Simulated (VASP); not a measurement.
Write the native input for VASP 6.6.1 that does the following.

| Quantity | Value |
| --- | --- |
| Task | single point |
| Functional | LDA |
| Potentials or basis | VASP PAW LDA potentials, release 64 (Au) |
| Cutoff | 500 eV |
| k mesh | 11 × 11 × 6 |
| Occupations | methfessel-paxton, width 0.1 eV |
| Spin | no spin polarisation |
| Dipole correction | no |
| Further INCAR settings | ALGO = Normal; EDIFF = 1e-06; NBANDS = 18 |

The structure of Au lies in POSCAR:

```
Au
1.0
    2.9000000000      0.0000000000      0.0000000000
   -1.4500000000      2.5114736710      0.0000000000
    0.0000000000      0.0000000000      4.8800000000
Au
2
Direct
    0.3333333333      0.6666666667      0.7500000000
    0.6666666667      0.3333333333      0.2500000000
```

This isn't the form of Au at room conditions, which is fcc.

These files were run (other wordings do the same):

INCAR

```
SYSTEM = Au
PREC = Accurate
ENCUT = 500
EDIFF = 1E-6
ISMEAR = 1
SIGMA = 0.1
LREAL = .False.
LASPH = .True.
NELM = 120
ALGO = Normal
ISIF = 2
LWAVE = .False.
LCHARG = .False.
GGA = CA
NBANDS = 18
GGA_COMPAT = .False.
```

KPOINTS

```
regular mesh
0
Gamma
  11 11 6
  0 0 0
```

Potentials or basis: VASP PAW LDA potentials, release 64 (Au).

Run with:

```console
$ cat potpaw_LDA.64/Au/POTCAR > POTCAR
$ mpirun -np 1 vasp_std > vasp.out
```

Results of the run:

- Pressure: -10.4 GPa
- Band gap on the k mesh: zero (bands 11 and 12 overlap by 6.18 eV)

Caveat: the cell stands under tension; spin-orbit coupling is left out, which moves the levels of the heavy elements.

It took 16 s on 1 thread of Intel Xeon 8481C, on a shared host, peak memory 0.16 GiB.
